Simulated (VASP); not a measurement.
# SiGeTe2S2 (P4/mmm) in VASP: relaxation of cell and atoms with PBE

Aim: the relaxation of cell and atoms of SiGeTe2S2 with PBE.

Program: VASP 6.6.1. These are calculated values, not measurements. Logs are shortened: lines on timing, memory, paths and dates and some standing lists are left out, and cuts for length are marked.

## 1. The cell of the first run

The structure is tetragonal, space group P4/mmm (No. 123). The conventional cell has a = 3.463 Å, b = 3.463 Å, c = 13.062 Å, α = 90.00°, β = 90.00°, γ = 90.00°. Within 3.2 Å of Si (site symmetry 4/mmm) lie 4 Ge at 2.45 Å. Ge (site symmetry 4/mmm) has 4 Si at 2.45 Å and 2 Te at 2.80 Å within 3.2 Å. Te (site symmetry 4mm) has 1 Ge at 2.80 Å and 4 Te at 3.46 Å and 4 Si at 3.72 Å within 3.8 Å. S (site symmetry mmm) has 4 S at 2.45 Å within 3.2 Å.

The cell was generated, and may not be a known phase.

## 2. Relaxation of cell and atoms, PBE

INCAR reads:

```
SYSTEM = SiGeTe2S2
  PREC = Accurate
  ENCUT = 600
  EDIFF = 1E-7
  ISMEAR = 0
  SIGMA = 0.1
  LREAL = .False.
  LASPH = .True.
  NELM = 80
  ALGO = Normal
  ISIF = 3
  LWAVE = .False.
  LCHARG = .False.
  GGA = PE
  IBRION = 2
  NSW = 100
  EDIFFG = -0.01
```

KPOINTS reads:

```
Automatic mesh
0
Gamma
  12 12 4
  0 0 0
```

POSCAR reads:

```
SiGeTe2S2
1.0
    3.4630907377      0.0000000000      0.0000000000
    0.0000000000      3.4630907377      0.0000000000
    0.0000000000      0.0000000000     13.0619703563
Si Ge Te S
1 1 2 2
Direct
    0.5000000000      0.5000000000      0.0000000000
    0.0000000000      0.0000000000      0.0000000000
    0.0000000000      0.0000000000      0.2141906994
    0.0000000000      0.0000000000      0.7858093006
    0.5000000000      0.0000000000      0.5000000000
    0.0000000000      0.5000000000      0.5000000000
```

Potentials or basis: VASP PAW PBE potentials, release 64 (Si, Ge_d, Te, S).

Command:

```bash
cat potpaw_PBE.64/Si/POTCAR potpaw_PBE.64/Ge_d/POTCAR potpaw_PBE.64/Te/POTCAR potpaw_PBE.64/S/POTCAR > POTCAR
mpirun -np 1 vasp_std > vasp.out
```

OUTCAR:

```text
SYSTEM = SiGeTe2S2
   PREC = Accurate
   ENCUT = 600
   EDIFF = 1E-7
   ISMEAR = 0
   LREAL = .False.
   LASPH = .True.
   NELM = 80
   ISIF = 3
   GGA = PE
   IBRION = 2
   NSW = 100
   EDIFFG = -0.01

 ion  position               nearest neighbor table
   1  0.500  0.500  0.000-   2 2.45   2 2.45   2 2.45   2 2.45
   2  0.000  0.000  0.000-   1 2.45   1 2.45   1 2.45   1 2.45   4 2.80   3 2.80
   3  0.000  0.000  0.214-   2 2.80
   4  0.000  0.000  0.786-   2 2.80
   5  0.500  0.000  0.500-   6 2.45   6 2.45   6 2.45   6 2.45
   6  0.000  0.500  0.500-   5 2.45   5 2.45   5 2.45   5 2.45

  LATTYP: Found a simple tetragonal cell.
 ALAT       =     3.4630907377
 C/A-ratio  =     3.7717667095

  Lattice vectors:

 A1 = (   3.4630907377,   0.0000000000,   0.0000000000)
 A2 = (   0.0000000000,   3.4630907377,   0.0000000000)
 A3 = (   0.0000000000,   0.0000000000,  13.0619703563)

Analysis of symmetry for initial positions (statically):
=====================================================================
 Subroutine PRICEL returns:
 Original cell was already a primitive cell.

 Routine SETGRP: Setting up the symmetry group for a
 simple tetragonal supercell.

 Subroutine GETGRP returns: Found 16 space group operations
 (whereof 16 operations were pure point group operations)
 out of a pool of 16 trial point group operations.

The static configuration has the point symmetry D_4h.

Analysis of symmetry for dynamics (positions and initial velocities):
=====================================================================
 Subroutine PRICEL returns:
 Original cell was already a primitive cell.

 Routine SETGRP: Setting up the symmetry group for a
 simple tetragonal supercell.

 Subroutine GETGRP returns: Found 16 space group operations
 (whereof 16 operations were pure point group operations)
 out of a pool of 16 trial point group operations.

The dynamic configuration has the point symmetry D_4h.

 Subroutine INISYM returns: Found 16 space group operations
 (whereof 16 operations are pure point group operations),
 and found     1 'primitive' translations

----------------------------------------------------------------------------------------

                                     Primitive cell

  volume of cell :     156.6522

  direct lattice vectors                    reciprocal lattice vectors
     3.463090738  0.000000000  0.000000000     0.288759399  0.000000000  0.000000000
     0.000000000  3.463090738  0.000000000     0.000000000  0.288759399  0.000000000
     0.000000000  0.000000000 13.061970356     0.000000000  0.000000000  0.076558128

  length of vectors
     3.463090738  3.463090738 13.061970356     0.288759399  0.288759399  0.076558128

  position of ions in fractional coordinates (direct lattice)
     0.500000000  0.500000000  0.000000000
     0.000000000  0.000000000  0.000000000
     0.000000000  0.000000000  0.214190699
     0.000000000  0.000000000  0.785809301
     0.500000000  0.000000000  0.500000000
     0.000000000  0.500000000  0.500000000

  ion indices of the primitive-cell ions
   primitive index   ion index
                 1           1
                 2           2
                 3           3
                 4           4
                 5           5
                 6           6

----------------------------------------------------------------------------------------

 KPOINTS: Automatic mesh

Automatic generation of k-mesh.
 Grid dimensions read from file:
 generate k-points for:   12   12    4

 Generating k-lattice:

  Cartesian coordinates                     Fractional coordinates (reciprocal lattice)
     0.024063283  0.000000000  0.000000000     0.083333333  0.000000000  0.000000000
     0.000000000  0.024063283  0.000000000     0.000000000  0.083333333  0.000000000
     0.000000000  0.000000000  0.019139532     0.000000000  0.000000000  0.250000000

  Length of vectors
     0.024063283  0.024063283  0.019139532

  Shift w.r.t. Gamma in fractional coordinates (k-lattice)
     0.000000000  0.000000000  0.000000000

 Subroutine IBZKPT returns following result:
 ===========================================

 Found     84 irreducible k-points:

 Following reciprocal coordinates:
            Coordinates               Weight
  0.000000  0.000000  0.000000      1.000000
  0.083333  0.000000  0.000000      4.000000
  0.166667  0.000000  0.000000      4.000000
  0.250000  0.000000  0.000000      4.000000
  0.333333  0.000000  0.000000      4.000000
  0.416667  0.000000  0.000000      4.000000
[... 16 lines left out ...]
  0.333333  0.333333  0.000000      4.000000
  0.416667  0.333333  0.000000      8.000000
 [... further k-points ...]
   k-points           NKPTS =     84   k-points in BZ     NKDIM =     84   number of bands    NBANDS=     25
   number of dos      NEDOS =    301   number of ions     NIONS =      6
   total plane-waves  NPLWV =  84672
   dimension x,y,z NGX =    28 NGY =   28 NGZ =  108
   dimension x,y,z NGXF=    56 NGYF=   56 NGZF=  216
   ions per type =               1   1   2   2
   NGX,Y,Z   is equivalent  to a cutoff of  13.44, 13.44, 13.75 a.u.
   NGXF,Y,Z  is equivalent  to a cutoff of  26.88, 26.88, 27.49 a.u.
 SYSTEM =  SiGeTe2S2
   PREC   = accura    normal or accurate (medium, high low for compatibility)
   ISTART =      0    job   : 0-new  1-cont  2-samecut
   ICHARG =      2    charge: 1-file 2-atom 10-const
   ISPIN  =      1    spin polarized calculation?
   LNONCOLLINEAR =      F non collinear calculations
   LSORBIT =      F    spin-orbit coupling
   LASPH  =      T    aspherical Exc in radial PAW
   ENCUT  =  600.0 eV  44.10 Ry    6.64 a.u.   6.92  6.92 26.09*2*pi/ulx,y,z
   NELM   =     80;   NELMIN=  2; NELMDL= -5     # of ELM steps
   EDIFF  = 0.1E-06   stopping-criterion for ELM
   LREAL  =      F    real-space projection
   EDIFFG = -.1E-01   stopping-criterion for IOM
   NSW    =    100    number of steps for IOM
   IBRION =      2    ionic relax: 0-MD 1-quasi-New 2-CG
   NFREE  =      1    steps in history (QN), initial steepest desc. (CG)
   ISIF   =      3    stress and relaxation
   ISYM   =      2    0-nonsym 1-usesym 2-fastsym
   POTIM  = 0.5000    time-step for ionic-motion
   TEBEG  =    0.0;   TEEND  =   0.0 temperature during run
   PSTRESS=    0.0 pullay stress
   NELECT =      42.0000    total number of electrons
   NUPDOWN=      -1.0000    fix difference up-down
   EMIN   =  10.00;   EMAX   =-10.00  energy-range for DOS
   EFERMI =   0.00;   METHOD = LEGACY
   ISMEAR =     0;   SIGMA  =   0.10  broadening in eV -4-tet -1-fermi 0-gaus
   EFERMI_NEDOS =   21; number of points for ismear=-14 and -15
   IALGO  =     38    algorithm
   IMIX   =      4    mixing-type and parameters
     AMIX     =   0.40;   BMIX     =  1.00
     AMIX_MAG =   1.60;   BMIX_MAG =  1.00
  volume/ion in A,a.u.               =      26.11       176.19
  Fermi-wavevector in a.u.,A,eV,Ry     =   1.055632  1.994855 15.161767  1.114358
  Thomas-Fermi vector in A             =   2.190837
   LORBIT       =      0    0 simple, 1 ext, 2 COOP (PROOUT), +10 PAW based schemes
   GGA     = PE    functional components
   LHFCALC =     F    Hartree Fock is set to
   AEXX    =    0.0000 exact exchange contribution
   IVDW    =     0    specifies the selected vdW correction
   LEPSILON=     F    determine dielectric tensor
   LRPA    =     F    only Hartree local field effects (RPA)
 conjugate gradient relaxation of ions
 non-spin polarized calculation
 Gauss-broadening in eV      SIGMA  =   0.10
  energy-cutoff  :      600.00
  volume of cell :      156.65
 maximum number of plane-waves:      5262
 NGX is ok and might be reduce to    28

--------------------------------------- Ionic step        1  -------------------------------------------

 number of electron      42.0000001 magnetization

 Free energy of the ion-electron system (eV)
  ---------------------------------------------------
  ext. energy  EPLUGINS =         0.00000000
  ---------------------------------------------------
  free energy    TOTEN  =       -21.50709688 eV

  energy without entropy =      -21.47897876  energy(sigma->0) =      -21.49303782

------------------------ aborting loop because EDIFF is reached ----------------------------------------

  FORCE on cell =-STRESS in cart. coord.  units (eV):
  Direction    XX          YY          ZZ          XY          YZ          ZX
  --------------------------------------------------------------------------------------
  -------------------------------------------------------------------------------------
  Total       -1.1570847     -1.1570847      0.8606281      0.0000000      0.0000000      0.0000000
  in kB      -11.8342107    -11.8342107      8.8021684      0.0000000      0.0000000      0.0000000
  external PRESSURE =      -4.9554177 kB  Pullay stress =       0.0000000 kB
[... 101 lines left out ...]
  FREE ENERGIE OF THE ION-ELECTRON SYSTEM (eV)
  ---------------------------------------------------
  free  energy   TOTEN  =       -21.5248443687 eV

  energy  without entropy=      -21.4959810369  energy(sigma->0) =      -21.51041270

[... ionic steps 4 to 7 ...]

--------------------------------------- Ionic step        8  -------------------------------------------

 number of electron      42.0000012 magnetization

------------------------ aborting loop because EDIFF is reached ----------------------------------------

  FORCE on cell =-STRESS in cart. coord.  units (eV):
  Direction    XX          YY          ZZ          XY          YZ          ZX
  --------------------------------------------------------------------------------------
  -------------------------------------------------------------------------------------
  Total       -0.0645463     -0.0645463      0.0319183      0.0000000      0.0000000      0.0000000
  in kB       -0.6605371     -0.6605371      0.3266367      0.0000000      0.0000000      0.0000000
  external PRESSURE =      -0.3314792 kB  Pullay stress =       0.0000000 kB
[... 65 lines left out ...]
  energy  without entropy=      -21.5005297414  energy(sigma->0) =      -21.51517318

--------------------------------------- Ionic step       10  -------------------------------------------

 number of electron      42.0000012 magnetization

 Free energy of the ion-electron system (eV)
  ---------------------------------------------------
  ext. energy  EPLUGINS =         0.00000000
  ---------------------------------------------------
  free energy    TOTEN  =       -21.52987041 eV

  energy without entropy =      -21.50057024  energy(sigma->0) =      -21.51522032

 E-fermi :   4.9062     XC(G=0):  -9.2021

 val. band max:        4.9044788323   @ k =   0.4167   0.1667   0.5000
 cond. band min:       4.9079758567   @ k =   0.4167   0.3333   0.2500
 fundamental gap:      0.0034970244
 Fermi energy:         4.9061661714

 k-point     1 :       0.0000    0.0000    0.0000
  band No.  band energies     occupation
      1     -19.8211      2.00000
      2     -19.7593      2.00000
      3     -19.7593      2.00000
      4     -19.7493      2.00000
      5     -19.7353      2.00000
      6     -11.1846      2.00000
[... 661 lines left out ...]
     24       5.3261      0.00000
     25       8.6891      0.00000

 [... further k-points ...]

------------------------ aborting loop because EDIFF is reached ----------------------------------------

  FORCE on cell =-STRESS in cart. coord.  units (eV):
  Direction    XX          YY          ZZ          XY          YZ          ZX
  --------------------------------------------------------------------------------------
  -------------------------------------------------------------------------------------
  Total       -0.0563462     -0.0563462      0.0458973      0.0000000      0.0000000      0.0000000
  in kB       -0.5764337     -0.5764337      0.4695395      0.0000000      0.0000000      0.0000000
  external PRESSURE =      -0.2277759 kB  Pullay stress =       0.0000000 kB
[... 21 lines left out ...]
  FREE ENERGIE OF THE ION-ELECTRON SYSTEM (eV)
  ---------------------------------------------------
  free  energy   TOTEN  =       -21.5298704102 eV

  energy  without entropy=      -21.5005702359  energy(sigma->0) =      -21.51522032

 reached required accuracy - stopping structural energy minimisation
```

Wall time 30 min (1 thread of Intel Xeon Platinum 8488C (Sapphire Rapids), shared host); peak memory 0.63 GiB.

What came out:

- Free energy: -21.5299 eV
- Relaxed volume: 26.10 Å³/atom
- Relaxed cell: a = 3.430 Å, b = 3.430 Å, c = 13.312 Å, α = 90.00°, β = 90.00°, γ = 90.00°
- Space group after relaxing (to 0.1 Å): P4/mmm (No. 123)
- Energy gained by relaxing: 3.8 meV/atom
- Ionic steps: 10
- Pressure after relaxing: 0.0 GPa
- Largest force after relaxing: 0.009 eV/Å
- Band gap on the k mesh: zero (bands 21 and 22 overlap by 2.66 eV)

Forces in eV/Å, atoms in the order of the input:
```
Si   0.000  0.000  0.000
Ge   0.000  0.000  0.000
Te   0.000  0.000 -0.009
Te   0.000  0.000  0.009
S    0.000  0.000  0.000
S    0.000  0.000  0.000
```

Stress tensor (GPa, compression positive):
```
-0.06  0.00  0.00
 0.00 -0.06  0.00
 0.00  0.00  0.05
```

Step by step:
| step | energy change (eV) | largest force (eV/Å) | pressure (GPa) | volume (Å³) |
| --- | --- | --- | --- | --- |
| 1 | 0.0000 | 0.1502 | -0.50 | 156.65 |
| 2 | -0.0174 | 0.1128 | 0.34 | 154.81 |
| 3 | -0.0177 | 0.1056 | 0.49 | 154.51 |
| 4 | -0.0224 | 0.0117 | 0.13 | 155.88 |
| 5 | -0.0226 | 0.0143 | 0.04 | 156.28 |
| 6 | -0.0226 | 0.0168 | 0.03 | 156.31 |
| 7 | -0.0227 | 0.0155 | 0.00 | 156.40 |
| 8 | -0.0227 | 0.0134 | -0.03 | 156.56 |
| 9 | -0.0227 | 0.0124 | -0.03 | 156.57 |
| 10 | -0.0228 | 0.0094 | -0.02 | 156.61 |

Final structure:
```cif
data_structure
_symmetry_space_group_name_H-M 'P 1'
_symmetry_Int_Tables_number 1
_cell_length_a 3.4300
_cell_length_b 3.4300
_cell_length_c 13.3118
_cell_angle_alpha 90.000
_cell_angle_beta 90.000
_cell_angle_gamma 90.000
_cell_volume 156.61
loop_
_atom_site_label
_atom_site_type_symbol
_atom_site_fract_x
_atom_site_fract_y
_atom_site_fract_z
_atom_site_occupancy
Si1 Si 0.50000 0.50000 0.00000 1
Ge1 Ge 0.00000 0.00000 0.00000 1
Te1 Te 0.00000 0.00000 0.21518 1
Te2 Te 0.00000 0.00000 0.78482 1
S1 S 0.50000 0.00000 0.50000 1
S2 S 0.00000 0.50000 0.50000 1
```

Caveat: spin-orbit coupling is left out, which moves the levels of the heavy elements; this functional lacks dispersion, which binds layers or chains, so the pressure and a relaxed spacing across them are unreliable.
